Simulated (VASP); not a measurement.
# MoSe2 in VASP: single point with PBEsol

Aim: the single point of MoSe2 with PBEsol.

Program: VASP 6.6.1. These are calculated values, not measurements. Logs are shortened: lines on timing, memory, paths and dates and some standing lists are left out, and cuts for length are marked.

## 1. The cell of the first run

The cell holds a slab with vacuum, 15 atoms: a = 3.272 Å, b = 6.832 Å, c = 27.696 Å, α = 90.00°, β = 90.00°, γ = 90.00°.

## 2. Single point, PBEsol

Contents of INCAR:

```
SYSTEM = MoSe2
PREC = Accurate
ENCUT = 520
EDIFF = 1E-6
ISMEAR = 0
SIGMA = 0.05
LREAL = Auto
LASPH = .True.
NELM = 60
ALGO = Normal
ISIF = 2
LWAVE = .False.
LCHARG = .False.
LDIPOL = .True.
IDIPOL = 3
DIPOL = 0.5 0.5 0.495
GGA = PS
NBANDS = 78
```

Contents of KPOINTS:

```
regular mesh
0
Gamma
  8 4 1
  0 0 0
```

Contents of POSCAR:

```
MoSe2
1.0
    3.2720590946      0.0000000000      0.0000000000
    0.0000000000      6.8316299508      0.0000000000
    0.0000000000      0.0000000000     27.6962980492
Se Mo
10 5
Direct
    0.5000000000      0.1048548375      0.2472557035
    0.0000000000      0.6059914694      0.3330810796
    0.0000000000      0.0869357421      0.3701778533
    0.5000000000      0.4913700566      0.4328931040
    0.5000000000      0.9569700845      0.4674440187
    0.0000000000      0.3732727475      0.5313507429
    0.0000000000      0.8387994690      0.5653696545
    0.5000000000      0.2479625980      0.6305865773
    0.5000000000      0.7245681708      0.6654711469
    0.0000000000      0.3528427755      0.7551472680
    0.0000000000      0.9255903457      0.2946673862
    0.5000000000      0.8020884140      0.3845533917
    0.0000000000      0.6845885389      0.4828893996
    0.5000000000      0.5667267622      0.5811060063
    0.0000000000      0.4522661994      0.6760416719
```

Potentials or basis: VASP PAW PBE potentials, release 64 (Se, Mo_sv).

Run with:

```sh
cat potpaw_PBE.64/Se/POTCAR potpaw_PBE.64/Mo_sv/POTCAR > POTCAR
mpirun -np 1 vasp_std > vasp.out
```

OUTCAR:

```text
SYSTEM = MoSe2
   PREC = Accurate
   ENCUT = 520
   EDIFF = 1E-6
   ISMEAR = 0
   LREAL = Auto
   LASPH = .True.
   NELM = 60
   ISIF = 2
   GGA = PS

 ion  position               nearest neighbor table
   1  0.500  0.105  0.247-  11 2.43  11 2.43
   2  0.000  0.606  0.333-  11 2.43  12 2.55  12 2.55
   3  0.000  0.087  0.370-  11 2.36  12 2.57  12 2.57
   4  0.500  0.491  0.433-  12 2.51  13 2.52  13 2.52
   5  0.500  0.957  0.467-  13 2.51  13 2.51  12 2.53
   6  0.000  0.373  0.531-  14 2.51  14 2.51  13 2.51
   7  0.000  0.839  0.565-  14 2.51  14 2.51  13 2.52
   8  0.500  0.248  0.631-  15 2.49  15 2.49  14 2.57
   9  0.500  0.725  0.665-  15 2.49  15 2.49  14 2.57
  10  0.000  0.353  0.755-  15 2.29
  11  0.000  0.926  0.295-   3 2.36   2 2.43   1 2.43   1 2.43  12 3.10  12 3.10
  12  0.500  0.802  0.385-   4 2.51   5 2.53   2 2.55   2 2.55   3 2.57   3 2.57  11 3.10  11 3.10
                            13 3.28  13 3.28
  13  0.000  0.685  0.483-   5 2.51   5 2.51   6 2.51   7 2.52   4 2.52   4 2.52  14 3.27  14 3.27
                            12 3.28  12 3.28
  14  0.500  0.567  0.581-   7 2.51   7 2.51   6 2.51   6 2.51   8 2.57   9 2.57  15 3.19  15 3.19
                            13 3.27  13 3.27
  15  0.000  0.452  0.676-  10 2.29   8 2.49   8 2.49   9 2.49   9 2.49  14 3.19  14 3.19

  LATTYP: Found a simple orthorhombic cell.
 ALAT       =     3.2720590946
 B/A-ratio  =     2.0878687558
 C/A-ratio  =     8.4644858936

  Lattice vectors:

 A1 = (   3.2720590946,   0.0000000000,   0.0000000000)
 A2 = (   0.0000000000,   6.8316299508,   0.0000000000)
 A3 = (   0.0000000000,   0.0000000000,  27.6962980492)

Analysis of symmetry for initial positions (statically):
=====================================================================
 Subroutine PRICEL returns:
 Original cell was already a primitive cell.

 Routine SETGRP: Setting up the symmetry group for a
 simple orthorhombic supercell.

 Subroutine GETGRP returns: Found  2 space group operations
 (whereof  2 operations were pure point group operations)
 out of a pool of  8 trial point group operations.

The static configuration has the point symmetry C_1h.

Analysis of symmetry for dynamics (positions and initial velocities):
=====================================================================
 Subroutine PRICEL returns:
 Original cell was already a primitive cell.

 Routine SETGRP: Setting up the symmetry group for a
 simple orthorhombic supercell.

 Subroutine GETGRP returns: Found  2 space group operations
 (whereof  2 operations were pure point group operations)
 out of a pool of  8 trial point group operations.

The dynamic configuration has the point symmetry C_1h.

 Subroutine INISYM returns: Found  2 space group operations
 (whereof  2 operations are pure point group operations),
 and found     1 'primitive' translations

----------------------------------------------------------------------------------------

                                     Primitive cell

  volume of cell :     619.1091

  direct lattice vectors                    reciprocal lattice vectors
     3.272059095  0.000000000  0.000000000     0.305617952  0.000000000  0.000000000
     0.000000000  6.831629951  0.000000000     0.000000000  0.146377952  0.000000000
     0.000000000  0.000000000 27.696298049     0.000000000  0.000000000  0.036105908

  length of vectors
     3.272059095  6.831629951 27.696298049     0.305617952  0.146377952  0.036105908

  position of ions in fractional coordinates (direct lattice)
     0.500000000  0.104854837  0.247255704
     0.000000000  0.605991469  0.333081080
     0.000000000  0.086935742  0.370177853
     0.500000000  0.491370057  0.432893104
     0.500000000  0.956970084  0.467444019
     0.000000000  0.373272748  0.531350743
     0.000000000  0.838799469  0.565369655
     0.500000000  0.247962598  0.630586577
     0.500000000  0.724568171  0.665471147
     0.000000000  0.352842776  0.755147268
     0.000000000  0.925590346  0.294667386
     0.500000000  0.802088414  0.384553392
     0.000000000  0.684588539  0.482889400
     0.500000000  0.566726762  0.581106006
     0.000000000  0.452266199  0.676041672

  ion indices of the primitive-cell ions
   primitive index   ion index
                 1           1
                 2           2
                 3           3
                 4           4
                 5           5
                 6           6
                 7           7
                 8           8
                 9           9
                10          10
                11          11
                12          12
                13          13
                14          14
                15          15

----------------------------------------------------------------------------------------

 KPOINTS: regular mesh

Automatic generation of k-mesh.
 Grid dimensions read from file:
 generate k-points for:    8    4    1

 Generating k-lattice:

  Cartesian coordinates                     Fractional coordinates (reciprocal lattice)
     0.038202244  0.000000000  0.000000000     0.125000000  0.000000000  0.000000000
     0.000000000  0.036594488  0.000000000     0.000000000  0.250000000  0.000000000
     0.000000000  0.000000000  0.036105908     0.000000000  0.000000000  1.000000000

  Length of vectors
     0.038202244  0.036594488  0.036105908

  Shift w.r.t. Gamma in fractional coordinates (k-lattice)
     0.000000000  0.000000000  0.000000000

 Subroutine IBZKPT returns following result:
 ===========================================

 Found     15 irreducible k-points:

 Following reciprocal coordinates:
            Coordinates               Weight
  0.000000  0.000000  0.000000      1.000000
  0.125000  0.000000  0.000000      2.000000
  0.250000  0.000000  0.000000      2.000000
  0.375000  0.000000  0.000000      2.000000
  0.500000  0.000000  0.000000      1.000000
  0.000000  0.250000  0.000000      2.000000
  0.125000  0.250000  0.000000      4.000000
  0.250000  0.250000  0.000000      4.000000
  0.375000  0.250000  0.000000      4.000000
  0.500000  0.250000  0.000000      2.000000
  0.000000  0.500000  0.000000      1.000000
  0.125000  0.500000  0.000000      2.000000
  0.250000  0.500000  0.000000      2.000000
  0.375000  0.500000  0.000000      2.000000
  0.500000  0.500000  0.000000      1.000000
   k-points           NKPTS =     15   k-points in BZ     NKDIM =     15   number of bands    NBANDS=     78
   number of dos      NEDOS =    301   number of ions     NIONS =     15
   total plane-waves  NPLWV = 272160
   dimension x,y,z NGX =    24 NGY =   54 NGZ =  210
   dimension x,y,z NGXF=    48 NGYF=  108 NGZF=  420
   ions per type =              10   5
   NGX,Y,Z   is equivalent  to a cutoff of  12.19, 13.14, 12.61 a.u.
   NGXF,Y,Z  is equivalent  to a cutoff of  24.39, 26.28, 25.21 a.u.
 SYSTEM =  MoSe2
   PREC   = accura    normal or accurate (medium, high low for compatibility)
   ISTART =      0    job   : 0-new  1-cont  2-samecut
   ICHARG =      2    charge: 1-file 2-atom 10-const
   ISPIN  =      1    spin polarized calculation?
   LNONCOLLINEAR =      F non collinear calculations
   LSORBIT =      F    spin-orbit coupling
   LASPH  =      T    aspherical Exc in radial PAW
   ENCUT  =  520.0 eV  38.22 Ry    6.18 a.u.   6.08 12.70 51.50*2*pi/ulx,y,z
   NELM   =     60;   NELMIN=  2; NELMDL= -5     # of ELM steps
   EDIFF  = 0.1E-05   stopping-criterion for ELM
   LREAL  =      T    real-space projection
   EDIFFG = 0.1E-04   stopping-criterion for IOM
   NSW    =      0    number of steps for IOM
   IBRION =     -1    ionic relax: 0-MD 1-quasi-New 2-CG
   NFREE  =      0    steps in history (QN), initial steepest desc. (CG)
   ISIF   =      2    stress and relaxation
   ISYM   =      2    0-nonsym 1-usesym 2-fastsym
   POTIM  = 0.5000    time-step for ionic-motion
   TEBEG  =    0.0;   TEEND  =   0.0 temperature during run
   PSTRESS=    0.0 pullay stress
   NELECT =     130.0000    total number of electrons
   NUPDOWN=      -1.0000    fix difference up-down
   EMIN   =  10.00;   EMAX   =-10.00  energy-range for DOS
   EFERMI =   0.00;   METHOD = LEGACY
   ISMEAR =     0;   SIGMA  =   0.05  broadening in eV -4-tet -1-fermi 0-gaus
   EFERMI_NEDOS =   21; number of points for ismear=-14 and -15
   IALGO  =     38    algorithm
   IMIX   =      4    mixing-type and parameters
     AMIX     =   0.40;   BMIX     =  1.00
     AMIX_MAG =   1.60;   BMIX_MAG =  1.00
  volume/ion in A,a.u.               =      41.27       278.53
  Fermi-wavevector in a.u.,A,eV,Ry     =   0.973046  1.838791 12.882259  0.946819
  Thomas-Fermi vector in A             =   2.103394
   LORBIT       =      0    0 simple, 1 ext, 2 COOP (PROOUT), +10 PAW based schemes
   GGA     = PS    functional components
   LHFCALC =     F    Hartree Fock is set to
   AEXX    =    0.0000 exact exchange contribution
   IVDW    =     0    specifies the selected vdW correction
   LEPSILON=     F    determine dielectric tensor
   LRPA    =     F    only Hartree local field effects (RPA)
 non-spin polarized calculation
 Gauss-broadening in eV      SIGMA  =   0.05
  energy-cutoff  :      520.00
  volume of cell :      619.11
 maximum number of plane-waves:     16780
   NGX = 13   NGY = 25   NGZ =103

 dipolmoment           0.000000      0.000000     -1.271491 electrons x Angstroem

 number of electron     130.0000002 magnetization

 dipolmoment           0.000000      0.000000      0.018188 electrons x Angstroem

 Free energy of the ion-electron system (eV)
  ---------------------------------------------------
  ext. energy  EPLUGINS =         0.00000000
  ---------------------------------------------------
  free energy    TOTEN  =      -104.39475426 eV

  energy without entropy =     -104.38436870  energy(sigma->0) =     -104.38956148

 E-fermi :   0.6358     XC(G=0):  -5.9755

 val. band max:        0.6276438662   @ k =   0.1250   0.0000   0.0000
 cond. band min:       0.6417206467   @ k =   0.1250   0.2500   0.0000
 fundamental gap:      0.0140767806
 Fermi energy:         0.6358274410

 k-point     1 :       0.0000    0.0000    0.0000
  band No.  band energies     occupation
      1     -60.6909      2.00000
      2     -60.6334      2.00000
      3     -60.5822      2.00000
      4     -60.5522      2.00000
      5     -60.5326      2.00000
      6     -34.9928      2.00000
[... 69 lines left out ...]
     76       2.9833      0.00000
     77       3.0543      0.00000

 k-point     2 :       0.1250    0.0000    0.0000
  band No.  band energies     occupation
      1     -60.6889      2.00000
      2     -60.6312      2.00000
      3     -60.5795      2.00000
      4     -60.5512      2.00000
      5     -60.5307      2.00000
      6     -34.9868      2.00000
[... 69 lines left out ...]
     76       2.8257      0.00000
     77       2.9711      0.00000
[... 958 lines left out ...]
     76       2.5633      0.00000
     77       2.6508      0.00000

 k-point    15 :       0.5000    0.5000    0.0000
  band No.  band energies     occupation
      1     -60.6769      2.00000
      2     -60.6189      2.00000
      3     -60.5615      2.00000
      4     -60.5478      2.00000
      5     -60.5202      2.00000
      6     -34.9638      2.00000
[... 69 lines left out ...]
     76       2.7591      0.00000
     77       2.9593      0.00000
 [bands above 77 left out]

------------------------ aborting loop because EDIFF is reached ----------------------------------------

 vacuum level on the upper side and lower side of the slab       (xc-potential included)        -0.109        -0.259

  FORCE on cell =-STRESS in cart. coord.  units (eV):
  Direction    XX          YY          ZZ          XY          YZ          ZX
  --------------------------------------------------------------------------------------
  -------------------------------------------------------------------------------------
  Total       -5.5368180      0.6287524      0.5225659      0.0000000     -0.0108963      0.0000000
  in kB      -14.3285958      1.6271329      1.3523356      0.0000000     -0.0281983      0.0000000
  external PRESSURE =      -3.7830424 kB  Pullay stress =       0.0000000 kB

 VOLUME and BASIS-vectors are now :
 -----------------------------------------------------------------------------
  energy-cutoff  :      520.00
  volume of cell :      619.11
      direct lattice vectors                 reciprocal lattice vectors
     3.272059095  0.000000000  0.000000000     0.305617952  0.000000000  0.000000000
     0.000000000  6.831629951  0.000000000     0.000000000  0.146377952  0.000000000
     0.000000000  0.000000000 27.696298049     0.000000000  0.000000000  0.036105908

 POSITION                                       TOTAL-FORCE (eV/Angst)
 -----------------------------------------------------------------------------------
      1.63603      0.71633      6.84807         0.000000      0.020749     -0.025706
      0.00000      4.13991      9.22511         0.000000     -0.044064     -0.005100
      0.00000      0.59391     10.25256         0.000000      0.046892      0.019497
      1.63603      3.35686     11.98954         0.000000     -0.034396     -0.015512
      1.63603      6.53767     12.94647         0.000000      0.046970      0.012519
      0.00000      2.55006     14.71645         0.000000     -0.045545     -0.015788
      0.00000      5.73037     15.65865         0.000000      0.042808      0.013055
      1.63603      1.69399     17.46491         0.000000     -0.042347     -0.009869
      1.63603      4.94998     18.43109         0.000000      0.038151      0.006413
      0.00000      2.41049     20.91478         0.000000     -0.012944      0.034058
      0.00000      6.32329      8.16120         0.000000     -0.016992     -0.010605
      1.63603      5.47957     10.65071         0.000000      0.000699     -0.006621
      0.00000      4.67686     13.37425         0.000000     -0.003605     -0.000183
      1.63603      3.87167     16.09449         0.000000     -0.001252      0.006418
      0.00000      3.08972     18.72385         0.000000      0.004875     -0.002576
 -----------------------------------------------------------------------------------
    total drift:                                0.000000     -0.004424     -0.032152

  FREE ENERGIE OF THE ION-ELECTRON SYSTEM (eV)
  ---------------------------------------------------
  free  energy   TOTEN  =      -104.3947542637 eV

  energy  without entropy=     -104.3843686970  energy(sigma->0) =     -104.38956148

 vacuum level on the upper side and lower side of the slab         5.566         5.413
```

Wall time 43 min (1 thread of Oxide Virtual Turin-like, shared host); peak memory 0.8 GiB.

Results:

| Item | Value |
| --- | --- |
| Free energy | -104.3948 eV |
| Largest force | 0.051 eV/Å |
| Band gap on the k mesh | zero (band 65 reaches 1.08 eV, above the bottom of band 66 at 0.55 eV) |

Forces in eV/Å, atoms in the order of the input:
```
Se   0.000  0.021 -0.026
Se   0.000 -0.044 -0.005
Se   0.000  0.047  0.019
Se   0.000 -0.034 -0.016
Se   0.000  0.047  0.013
Se   0.000 -0.046 -0.016
Se   0.000  0.043  0.013
Se   0.000 -0.042 -0.010
Se   0.000  0.038  0.006
Se   0.000 -0.013  0.034
Mo   0.000 -0.017 -0.011
Mo   0.000  0.001 -0.007
Mo   0.000 -0.004  0.000
Mo   0.000 -0.001  0.006
Mo   0.000  0.005 -0.003
```

Caveat: the PAW data sets were made with another functional, which shifts forces and pressure a little.
